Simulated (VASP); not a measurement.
# Nd (Fm-3m) in VASP: single point with PBE

Aim: the single point of Nd with PBE.

Everything below comes from runs of VASP 6.6.1. Logs are shortened: lines on timing, memory, paths and dates and some standing lists are left out, and cuts for length are marked.

### 1 The cell of the first run

The structure is cubic, space group Fm-3m (No. 225). Conventional cell: a = 5.127 Å, b = 5.127 Å, c = 5.127 Å, α = 90.00°, β = 90.00°, γ = 90.00°. Within 4.8 Å of Nd (site symmetry m-3m) lie 12 Nd at 3.63 Å.

### 2 Single point, PBE, collinear spin, ferromagnetic start (volume scaled by 0.97)

Input file INCAR:

```
ALGO     = Normal         # electronic algorithm
EDIFF    = 1E-6           # SCF threshold, eV
ENCUT    = 520            # plane-wave cutoff, eV
GGA      = PE             # functional
ISIF     = 2              # what is computed and relaxed
ISMEAR   = -1             # smearing method
ISPIN    = 2              # spin polarisation
LASPH    = True           # aspherical terms in the spheres
LCHARG   = False          # write CHGCAR
LMAXMIX  = 6              # l up to which the mixer works
LORBIT   = 11             # projections on sites
LREAL    = False          # projectors in reciprocal space
LWAVE    = False          # write WAVECAR
MAGMOM   = 3              # initial moments
NBANDS   = 17             # bands
NELM     = 150            # most SCF steps
PREC     = Accurate       # precision mode
SIGMA    = 0.08           # smearing width, eV
```

Input file KPOINTS:

```
k-points
0
Gamma
  12 12 12
```

Input file POSCAR:

```
Nd
1.0
    0.0000000000      2.5633294412      2.5633294412
    2.5633294412      0.0000000000      2.5633294412
    2.5633294412      2.5633294412      0.0000000000
Nd
1
Direct
    0.0000000000      0.0000000000      0.0000000000
```

Potentials or basis: VASP PAW PBE potentials, release 64 (Nd).

On the command line:

```
$ cat potpaw_PBE.64/Nd/POTCAR > POTCAR
$ mpirun -np 1 vasp_std > vasp.out
```

OUTCAR:

```text
EDIFF = 1E-6
   ENCUT = 520
   GGA = PE
   ISIF = 2
   ISMEAR = -1
   ISPIN = 2
   LASPH = True
   LORBIT = 11
   LREAL = False
   NELM = 150
   PREC = Accurate

 ion  position               nearest neighbor table
   1  0.000  0.000  0.000-

  LATTYP: Found a face centered cubic cell.
 ALAT       =     5.1266588824

  Lattice vectors:

 A1 = (   0.0000000000,   2.5633294412,   2.5633294412)
 A2 = (   2.5633294412,   0.0000000000,   2.5633294412)
 A3 = (   2.5633294412,   2.5633294412,   0.0000000000)

Analysis of symmetry for initial positions (statically):
=====================================================================
 Subroutine PRICEL returns:
 Original cell was already a primitive cell.

 Routine SETGRP: Setting up the symmetry group for a
 face centered cubic supercell.

 Subroutine GETGRP returns: Found 48 space group operations
 (whereof 48 operations were pure point group operations)
 out of a pool of 48 trial point group operations.

The static configuration has the point symmetry O_h .

Analysis of symmetry for dynamics (positions and initial velocities):
=====================================================================
 Subroutine PRICEL returns:
 Original cell was already a primitive cell.

 Routine SETGRP: Setting up the symmetry group for a
 face centered cubic supercell.

 Subroutine GETGRP returns: Found 48 space group operations
 (whereof 48 operations were pure point group operations)
 out of a pool of 48 trial point group operations.

The dynamic configuration has the point symmetry O_h .

Analysis of structural, dynamic, and magnetic symmetry:
=====================================================================
 Subroutine PRICEL returns:
 Original cell was already a primitive cell.

 Routine SETGRP: Setting up the symmetry group for a
 face centered cubic supercell.

 Subroutine GETGRP returns: Found 48 space group operations
 (whereof 48 operations were pure point group operations)
 out of a pool of 48 trial point group operations.

The overall configuration has the point symmetry O_h .

 Subroutine INISYM returns: Found 48 space group operations
 (whereof 48 operations are pure point group operations),
 and found     1 'primitive' translations

----------------------------------------------------------------------------------------

                                     Primitive cell

  volume of cell :      33.6855

[... 93 lines left out ...]
   ISYM   =      2    0-nonsym 1-usesym 2-fastsym
   POTIM  = 0.5000    time-step for ionic-motion
   TEBEG  =    0.0;   TEEND  =   0.0 temperature during run
   PSTRESS=    0.0 pullay stress
   NELECT =      14.0000    total number of electrons
   NUPDOWN=      -1.0000    fix difference up-down
   EMIN   =  10.00;   EMAX   =-10.00  energy-range for DOS
   EFERMI =   0.00;   METHOD = LEGACY
   ISMEAR =    -1;   SIGMA  =   0.08  broadening in eV -4-tet -1-fermi 0-gaus
   EFERMI_NEDOS =   21; number of points for ismear=-14 and -15
   IALGO  =     38    algorithm
   IMIX   =      4    mixing-type and parameters
     AMIX     =   0.40;   BMIX     =  1.00
     AMIX_MAG =   1.60;   BMIX_MAG =  1.00
  volume/ion in A,a.u.               =      33.69       227.32
  Fermi-wavevector in a.u.,A,eV,Ry     =   1.221715  2.308706 20.307872  1.492586
  Thomas-Fermi vector in A             =   2.356887
   LORBIT       =     11    0 simple, 1 ext, 2 COOP (PROOUT), +10 PAW based schemes
   GGA     = PE    functional components
   LHFCALC =     F    Hartree Fock is set to
   AEXX    =    0.0000 exact exchange contribution
   IVDW    =     0    specifies the selected vdW correction
   LEPSILON=     F    determine dielectric tensor
   LRPA    =     F    only Hartree local field effects (RPA)
 spin polarized calculation
  energy-cutoff  :      520.00
  volume of cell :       33.69
 maximum number of plane-waves:       934
   NGX = 13   NGY = 13   NGZ = 13

 number of electron      13.9999995 magnetization       4.1205435

 Free energy of the ion-electron system (eV)
  ---------------------------------------------------
  ext. energy  EPLUGINS =         0.00000000
  ---------------------------------------------------
  free energy    TOTEN  =        -6.52446083 eV

  energy without entropy =       -6.44432274  energy(sigma->0) =       -6.48439179

 E-fermi :   4.7523     XC(G=0):  -9.9504

 val. band max:        4.7502867876   @ k =  -0.2500   0.3333   0.0833
 cond. band min:       4.7595417577   @ k =   0.3333   0.3333   0.0000
 fundamental gap:      0.0092549700
 Fermi energy:         4.7523091372

 spin component 1

 k-point     1 :       0.0000    0.0000    0.0000
  band No.  band energies     occupation
      1     -32.5736      1.00000
      2     -13.1848      1.00000
      3     -13.1848      1.00000
      4     -13.1848      1.00000
      5       0.6972      1.00000
      6       4.5536      0.92296
[... 459 lines left out ...]
      6       4.2509      0.99811
[... 9 lines left out ...]
     16      10.3765      0.00000
     17      11.8217      0.00000

 [... further k-points ...]

 spin component 2

 k-point     1 :       0.0000    0.0000    0.0000
  band No.  band energies     occupation
      1     -30.9319      1.00000
      2     -11.8585      1.00000
      3     -11.8584      1.00000
      4     -11.8584      1.00000
      5       1.6294      1.00000
      6       6.4020      0.00000
[... 459 lines left out ...]
      6       5.5784      0.00003
[... 9 lines left out ...]
     16      11.4027      0.00000
     17      12.7870      0.00000

 [... further k-points ...]
[... 5 lines left out ...]
  --------------------------------------------------------------------------------------
  -------------------------------------------------------------------------------------
  Total        0.1294622      0.1294622      0.1294622      0.0000000      0.0000000     -0.0000000
  in kB        6.1575851      6.1575851      6.1575851      0.0000000      0.0000000     -0.0000000
  external PRESSURE =       6.1575851 kB  Pullay stress =       0.0000000 kB

 VOLUME and BASIS-vectors are now :
 -----------------------------------------------------------------------------
  energy-cutoff  :      520.00
  volume of cell :       33.69
      direct lattice vectors                 reciprocal lattice vectors
     0.000000000  2.563329441  2.563329441    -0.195058814  0.195058814  0.195058814
     2.563329441  0.000000000  2.563329441     0.195058814 -0.195058814  0.195058814
     2.563329441  2.563329441  0.000000000     0.195058814  0.195058814 -0.195058814

 POSITION                                       TOTAL-FORCE (eV/Angst)
 -----------------------------------------------------------------------------------
      0.00000      0.00000      0.00000         0.000000      0.000000      0.000000
 -----------------------------------------------------------------------------------
    total drift:                               -0.000000     -0.000000     -0.000000

  FREE ENERGIE OF THE ION-ELECTRON SYSTEM (eV)
  ---------------------------------------------------
  free  energy   TOTEN  =        -6.5244608349 eV

  energy  without entropy=       -6.4443227442  energy(sigma->0) =       -6.48439179

 total charge

# of ion       s       p       d       f       tot
--------------------------------------------------
    1        2.026   5.359   0.572   3.266  11.222

 magnetization (x)

# of ion       s       p       d       f       tot
--------------------------------------------------
    1       -0.004  -0.092   0.223   3.238   3.365
```

stdout:

```text
POSCAR found type information on POSCAR Nd
 POSCAR found :  1 types and       1 ions
 scaLAPACK will be used
 LDA part: xc-table for (Slater+PW92), standard interpolation
 POSCAR, INCAR and KPOINTS ok, starting setup
 FFT: planning ... GRIDC
 FFT: planning ... GRID_SOFT
 FFT: planning ... GRID
 WAVECAR not read
 entering main loop
```

It took 1.7 min on 1 thread of Intel Xeon Platinum 8488C (Sapphire Rapids), shared host; peak memory 0.22 GiB.

Results:

| Property | Result |
| --- | --- |
| Free energy | -6.5245 eV |
| Pressure | 0.6 GPa |
| Net moment | 4.12 μB per cell |
| Site moments | Nd +3.37 μB |
| Valence electrons inside the program's atomic spheres | Nd 11.22 |

Levels at points of the mesh, in eV from the Fermi level:
Spin up:
```csv
k point,band 7,band 8,band 9,band 10,band 11,band 12
"(0.00, 0.00, 0.00)",-0.20,-0.20,0.19,0.20,0.20,0.20
"(0.50, 0.00, 0.00)",-0.50,-0.19,-0.02,0.46,0.46,0.61
"(0.50, 0.50, 0.00)",-0.49,-0.46,-0.46,0.29,0.43,0.43
```
Spin down:
```tsv
k point	band 1	band 2	band 3	band 4	band 5	band 6	band 7	band 8	band 9	band 10
(0.00, 0.00, 0.00)	-35.68	-16.61	-16.61	-16.61	-3.12	1.65	1.92	1.92	1.92	2.61
(0.50, 0.00, 0.00)	-35.52	-17.92	-16.78	-16.78	-1.04	1.57	2.07	2.21	2.21	2.27
(0.50, 0.50, 0.00)	-35.47	-17.83	-17.07	-17.07	-1.45	-0.42	2.01	2.20	2.20	2.32
```

Caveat: the magnetic or orbital state may not be the lowest; spin-orbit coupling is left out, which moves the levels of the heavy elements.
